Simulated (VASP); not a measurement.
Input of a VASP 6.6.1 run:

Contents of INCAR:

```
PREC     = Accurate       # precision mode
ENCUT    = 600            # plane-wave cutoff, eV
EDIFF    = 1E-6           # SCF threshold, eV
ISMEAR   = 0              # smearing method
SIGMA    = 0.1            # smearing width, eV
LREAL    = F              # projectors in reciprocal space
LASPH    = T              # aspherical terms in the spheres
NELM     = 80             # most SCF steps
ALGO     = Normal         # electronic algorithm
ISIF     = 3              # what is computed and relaxed
LWAVE    = F              # write WAVECAR
LCHARG   = F              # write CHGCAR
GGA      = PE             # functional
IBRION   = 2              # ionic algorithm
NSW      = 100            # ionic steps
EDIFFG   = -0.01          # ionic threshold
```

Contents of KPOINTS:

```
Automatic mesh
0
Gamma
  12 12 2
```

Contents of POSCAR:

```
Si4C
1.0
    2.8912222911      0.0000000000      0.0000000000
   -1.4456111455      2.5038719521      0.0000000000
    0.0000000000      0.0000000000     21.8675149849
Si C
8 2
Direct
    0.3333333333      0.6666666667      0.8623268501
    0.3333333333      0.6666666667      0.0506173237
    0.3333333333      0.6666666667      0.2374146070
    0.3333333333      0.6666666667      0.3483440882
    0.6666666667      0.3333333333      0.7625853930
    0.6666666667      0.3333333333      0.9493826763
    0.6666666667      0.3333333333      0.1376731499
    0.6666666667      0.3333333333      0.6516559118
    0.3333333333      0.6666666667      0.7107735589
    0.6666666667      0.3333333333      0.2892264411
```

Potentials or basis: VASP PAW PBE potentials, release 64 (Si, C).

Launch:

```console
$ cat potpaw_PBE.64/Si/POTCAR potpaw_PBE.64/C/POTCAR > POTCAR
$ mpirun -np 1 vasp_std > vasp.out
```

Problem. Predict the space group after relaxing (to 0.1 Å).

Solution. P-3m1 (No. 164).

Problem. What does it give for the relaxed cell?

Solution. a = 2.871 Å, b = 2.871 Å, c = 22.195 Å, α = 90.00°, β = 90.00°, γ = 120.00°.

Forces on the atoms (eV/Å):
```
Si   0.000  0.000  0.000
Si   0.000  0.000 -0.006
Si   0.000  0.000  0.001
Si   0.000  0.000  0.009
Si   0.000  0.000 -0.001
Si   0.000  0.000  0.006
Si   0.000  0.000  0.000
Si   0.000  0.000 -0.009
C    0.000  0.000  0.001
C    0.000  0.000 -0.001
```

Caveat: the highest band is partly filled, so the run has too few bands; the relaxation moved the vacuum too, so the length across it says nothing of the material.

The PBE cell relaxation behind this (10 atoms in its input) took 12 min (wall time) on one MPI rank of Intel Xeon 6975P-C (Granite Rapids). The host was shared with other jobs.
